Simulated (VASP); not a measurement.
# GaAs (F-43m) in VASP: vibrations by perturbation theory with LDA

Aim: the vibrations by perturbation theory of GaAs with LDA.

Everything below comes from runs of VASP 6.6.1. Logs are shortened: lines on timing, memory, paths and dates and some standing lists are left out, and cuts for length are marked.

## Step 1: The cell of the first run

Symmetry: F-43m, No. 216, cubic system. Conventional cell: a = 5.603 Å, b = 5.603 Å, c = 5.603 Å, α = 90.00°, β = 90.00°, γ = 90.00°. Ga (site symmetry -43m) has 4 As at 2.43 Å within 3.2 Å. As (site symmetry -43m) has 4 Ga at 2.43 Å within 3.2 Å.

## Step 2: Vibrations by perturbation theory, LDA

Contents of INCAR:

```
PREC = Accurate
ENCUT = 500
EDIFF = 1E-8
ISMEAR = 0
SIGMA = 0.01
LREAL = False
LASPH = True
NELM = 120
ALGO = Normal
ISIF = 2
LWAVE = False
LCHARG = False
GGA = CA
IBRION = 8
NSW = 1
LEPSILON = True
GGA_COMPAT = False
```

Contents of KPOINTS:

```
regular mesh
0
Gamma
  8 8 8
```

Contents of POSCAR:

```
GaAs
1.0
    0.0000000000      2.8013189491      2.8013189491
    2.8013189491      0.0000000000      2.8013189491
    2.8013189491      2.8013189491      0.0000000000
Ga As
1 1
Direct
    0.0000000000      0.0000000000      0.0000000000
    0.7500000000      0.7500000000      0.7500000000
```

Potentials or basis: VASP PAW LDA potentials, release 64 (Ga_d, As).

On the command line:

```
> cat potpaw_LDA.64/Ga_d/POTCAR potpaw_LDA.64/As/POTCAR > POTCAR
> mpirun -np 1 vasp_std > vasp.out
```

OUTCAR:

```text
PREC = Accurate
   ENCUT = 500
   EDIFF = 1E-8
   ISMEAR = 0
   LREAL = False
   LASPH = True
   NELM = 120
   ISIF = 2
   GGA = CA
   IBRION = 8
   NSW = 1
   LEPSILON = True

 ion  position               nearest neighbor table
   1  0.000  0.000  0.000-   2 2.43   2 2.43   2 2.43   2 2.43
   2  0.750  0.750  0.750-   1 2.43   1 2.43   1 2.43   1 2.43

  LATTYP: Found a face centered cubic cell.
 ALAT       =     5.6026378982

  Lattice vectors:

 A1 = (   0.0000000000,   2.8013189491,   2.8013189491)
 A2 = (   2.8013189491,   0.0000000000,   2.8013189491)
 A3 = (   2.8013189491,   2.8013189491,   0.0000000000)

Analysis of symmetry for initial positions (statically):
=====================================================================
 Subroutine PRICEL returns:
 Original cell was already a primitive cell.

 Routine SETGRP: Setting up the symmetry group for a
 face centered cubic supercell.

 Subroutine GETGRP returns: Found 24 space group operations
 (whereof 24 operations were pure point group operations)
 out of a pool of 48 trial point group operations.

The static configuration has the point symmetry T_d .

Analysis of symmetry for dynamics (positions and initial velocities):
=====================================================================
 Subroutine PRICEL returns:
 Original cell was already a primitive cell.

 Routine SETGRP: Setting up the symmetry group for a
 face centered cubic supercell.

 Subroutine GETGRP returns: Found 24 space group operations
 (whereof 24 operations were pure point group operations)
 out of a pool of 48 trial point group operations.

The dynamic configuration has the point symmetry T_d .

 Subroutine INISYM returns: Found 24 space group operations
 (whereof 24 operations are pure point group operations),
 and found     1 'primitive' translations

----------------------------------------------------------------------------------------

                                     Primitive cell

  volume of cell :      43.9661

  direct lattice vectors                    reciprocal lattice vectors
     0.000000000  2.801318949  2.801318949    -0.178487352  0.178487352  0.178487352
     2.801318949  0.000000000  2.801318949     0.178487352 -0.178487352  0.178487352
     2.801318949  2.801318949  0.000000000     0.178487352  0.178487352 -0.178487352

  length of vectors
     3.961663250  3.961663250  3.961663250     0.309149161  0.309149161  0.309149161

  position of ions in fractional coordinates (direct lattice)
     0.000000000  0.000000000  0.000000000
     0.750000000  0.750000000  0.750000000

  ion indices of the primitive-cell ions
   primitive index   ion index
                 1           1
                 2           2

----------------------------------------------------------------------------------------

 KPOINTS: regular mesh

Automatic generation of k-mesh.
 Grid dimensions read from file:
 generate k-points for:    8    8    8

 Generating k-lattice:

  Cartesian coordinates                     Fractional coordinates (reciprocal lattice)
    -0.022310919  0.022310919  0.022310919     0.125000000  0.000000000  0.000000000
     0.022310919 -0.022310919  0.022310919     0.000000000  0.125000000  0.000000000
[... 533 lines left out ...]
  ---------------------------------------------------
  free energy    TOTEN  =        -3.45237639 eV

  energy without entropy =       -3.45237639

------------------------ aborting loop because EDIFF is reached ----------------------------------------

--------------------------------------- Ionic step        2  -------------------------------------------

------------------------ aborting loop because EDIFF is reached ----------------------------------------

--------------------------------------- Ionic step        3  -------------------------------------------

------------------------ aborting loop because EDIFF is reached ----------------------------------------

 PIEZOELECTRIC TENSOR FIELD DIRECTION 3  (e Angst)
 -----------------------------------------------------------------------------
    -0.00048  2.66497  0.00000           (  0.00000  0.01730  0.00000)
     2.66497 -0.00048  0.00000           (  0.01730  0.00000  0.00000)
     0.00000  0.00000 -0.00100           (  0.00000  0.00000 -0.00000)

 PIEZOELECTRIC TENSOR FIELD DIRECTION 3  (C/m^2)
 -----------------------------------------------------------------------------
    -0.00018  0.97115  0.00000
     0.97115 -0.00018  0.00000
     0.00000  0.00000 -0.00036

--------------------------------------- Ionic step        4  -------------------------------------------

------------------------ aborting loop because EDIFF is reached ----------------------------------------

[... ionic steps 5 to 6 ...]

--------------------------------------- Ionic step        7  -------------------------------------------

 Free energy of the ion-electron system (eV)
  ---------------------------------------------------
  ---------------------------------------------------
  free energy    TOTEN  =        -0.04455017 eV

  energy without entropy =       -0.04455017

------------------------ aborting loop because EDIFF is reached ----------------------------------------

 INTERNAL STRAIN TENSOR  FOR ION    2  DIRECTION 1   (eV/Angst):
 -----------------------------------------------------------------------------
    -0.01132  0.00000  0.00000
     0.00000  0.00777  7.41995
     0.00000  7.41995  0.00777

 MACROSCOPIC STATIC DIELECTRIC TENSOR (including local field effects in DFT)
 ------------------------------------------------------
          28.465691     0.000000    -0.000000
           0.000000    28.465691    -0.000000
           0.000000    -0.000000    28.465691
 ------------------------------------------------------

 PIEZOELECTRIC TENSOR (including local field effects)  for field in x, y, z        (e  Angst)
          XX          YY          ZZ          XY          YZ          ZX
  --------------------------------------------------------------------------------
  x     0.00000    -0.00000     0.00000     0.00000     2.67476     0.00000
  y     0.00000     0.00000     0.00000     0.00000     0.00000     2.67476
  z     0.00000    -0.00000    -0.00000     2.67476     0.00000     0.00000

 PIEZOELECTRIC TENSOR (including local field effects)  for field in x, y, z        (C/m^2)
          XX          YY          ZZ          XY          YZ          ZX
  --------------------------------------------------------------------------------
  x     0.00000    -0.00000     0.00000     0.00000     0.97472     0.00000
  y     0.00000     0.00000     0.00000     0.00000     0.00000     0.97472
  z     0.00000    -0.00000    -0.00000     0.97472     0.00000     0.00000

 BORN EFFECTIVE CHARGES (including local field effects) (in |e|, cummulative output)
 ---------------------------------------------------------------------------------
 ion    1
    1     2.21846    -0.00000     0.00000
    2    -0.00000     2.21846    -0.00000
    3     0.00000     0.00000     2.21846
 ion    2
    1    -2.21846     0.00000    -0.00000
    2     0.00000    -2.21846     0.00000
    3     0.00000    -0.00000    -2.21846

 INTERNAL STRAIN TENSOR FOR ION    2 for displacements in x,y,z  (eV/Angst):
          X           Y           Z          XY          YZ          ZX
  --------------------------------------------------------------------------------
  x     0.00000     0.00000     0.00000     0.00000     7.41995     0.00000
  y     0.00000     0.00000     0.00000     0.00000     0.00000     7.41995
  z     0.00000     0.00000     0.00000     7.41995     0.00000     0.00000

 SECOND DERIVATIVES (NOT SYMMETRIZED)
 ------------------------------------
               1X          1Y          1Z          2X          2Y          2Z
  1X    -9.797447    0.000000    0.000000    9.797447    0.000000    0.000000
  1Y     0.000000   -9.797447    0.000000    0.000000    9.797447    0.000000
  1Z     0.000000    0.000000   -9.797447    0.000000    0.000000    9.797447
  2X     9.741359   -0.000000   -0.000000   -9.741359    0.000000    0.000000
  2Y    -0.000000    9.741359   -0.000000    0.000000   -9.741359    0.000000
  2Z    -0.000000   -0.000000    9.741359    0.000000    0.000000   -9.741359

 Eigenvectors and eigenvalues of the dynamical matrix
 ----------------------------------------------------

   1 f  =    8.131424 THz    51.091241 2PiTHz  271.235095 cm-1    33.628851 meV
             X         Y         Z           dx          dy          dz
      0.000000  0.000000  0.000000     0.040386   -0.012303    0.719460
      4.201978  4.201978  4.201978    -0.038848    0.011835   -0.692059
[... 21 lines left out ...]
   6 f/i=    0.011662 THz     0.073276 2PiTHz    0.389010 cm-1     0.048231 meV
             X         Y         Z           dx          dy          dz
      0.000000  0.000000  0.000000    -0.201259   -0.457876   -0.480041
      4.201978  4.201978  4.201978    -0.209228   -0.476005   -0.499047

--------------------------------------------------------------------------------------------------------

 MACROSCOPIC STATIC DIELECTRIC TENSOR IONIC CONTRIBUTION
 ------------------------------------------------------
           2.073393     0.000000     0.000000
           0.000000     2.073393    -0.000000
           0.000000    -0.000000     2.073393
 ------------------------------------------------------

 ELASTIC MODULI CONTR FROM IONIC RELAXATION (kBar)
 Direction    XX          YY          ZZ          XY          YZ          ZX
 --------------------------------------------------------------------------------
 XX          -0.0000     -0.0000     -0.0000      0.0000      0.0000     -0.0000
 YY          -0.0000     -0.0000     -0.0000      0.0000     -0.0000     -0.0000
 ZZ          -0.0000     -0.0000     -0.0000      0.0000      0.0000      0.0000
 XY           0.0000      0.0000      0.0000   -203.5159      0.0000      0.0000
 YZ           0.0000     -0.0000      0.0000      0.0000   -203.5159     -0.0000
 ZX          -0.0000     -0.0000      0.0000      0.0000     -0.0000   -203.5159
 --------------------------------------------------------------------------------

 PIEZOELECTRIC TENSOR IONIC CONTR  for field in x, y, z        (C/m^2)
          XX          YY          ZZ          XY          YZ          ZX
  --------------------------------------------------------------------------------
  x     0.00000    -0.00000     0.00000    -0.00000    -0.61124    -0.00000
  y    -0.00000    -0.00000     0.00000     0.00000    -0.00000    -0.61124
  z     0.00000     0.00000     0.00000    -0.61124     0.00000    -0.00000
```

Run time: 9.9 min. Hardware: 1 thread of Intel Xeon (Emerald Rapids), shared host; peak memory 0.27 GiB.

What came out:

- Electronic dielectric tensor (diagonal): 28.47
- Born charges (mean of the diagonal): Ga +2.22; As -2.22 e
- Highest phonon frequency at Γ, LO-TO splitting left out: 271 cm⁻¹

Phonon frequencies in cm⁻¹ (negative: imaginary):
```
              q point        frequencies
(0.000, 0.000, 0.000)  0 0 0 271 271 271
```

Electronic dielectric tensor:
```
28.47  0.00  0.00
 0.00 28.47  0.00
 0.00  0.00 28.47
```

Born effective charge tensors (e):
atom 1, Ga
```
2.22 0.00 0.00
0.00 2.22 0.00
0.00 0.00 2.22
```
atom 2, As
```
-2.22  0.00  0.00
 0.00 -2.22  0.00
 0.00  0.00 -2.22
```
